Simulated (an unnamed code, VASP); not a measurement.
# One calculation of Ge, two programs

```
CELL_PARAMETERS angstrom
3.82181 0.00000 0.00000
0.00000 4.12393 0.00000
0.00000 0.00000 5.23552
ATOMIC_POSITIONS crystal
Ge 0.50000 0.00000 0.75391
Ge 0.50000 0.00000 0.24609
Ge 0.00000 0.50000 0.00000
Ge 0.00000 0.00000 0.00000
```

Alike in both runs: task relaxation of cell and atoms; functional PBE; k mesh 4 × 4 × 4; occupations gaussian, width 0.1 eV; no spin polarisation.

|  | VASP | unnamed code |
| --- | --- | --- |
| version | VASP 6.6.1 | unnamed code |
| potentials or method | VASP PAW PBE potentials, release 64 (Ge_d), cutoff 600 eV | scalar-relativistic, plane waves, PAW |
| valence electrons in the cell | 56 | 56 |

VASP gave:

| Item | Value |
| --- | --- |
| gap on the k mesh at the Fermi level, each at its own relaxed structure (eV) | none |
| relaxed volume (Å³/atom) | 29.23 |
| relaxed length of the cell vector where the two differ most in proportion (Å) | 5.166 |

**Question.** What did the unnamed code give for the same quantities?

**Answer.** gap on the k mesh at the Fermi level, each at its own relaxed structure (eV): none; relaxed volume (Å³/atom): 29.33; relaxed length of the cell vector where the two differ most in proportion (Å): 5.178.

A gap of «none» marks a metal or a gap that the smearing closes.

The k mesh is coarse, so the values compare programs but aren't converged. Noted on VASP's run: the volume moved by over 15 %.

Cost of the runs:

- unnamed code: 60 s of wall time on 1 thread of an Arm Neoverse V2, started by `dft run input.yaml --threads 1 --pin off --max-ram 2560MiB --backend cpu --events-out ev --progress --plain --runs-dir out`.

Each time is that of a single run on a shared host, so it is rough. The unnamed code's time covers its whole relaxation, of 12 steps. The unnamed code was a development build.
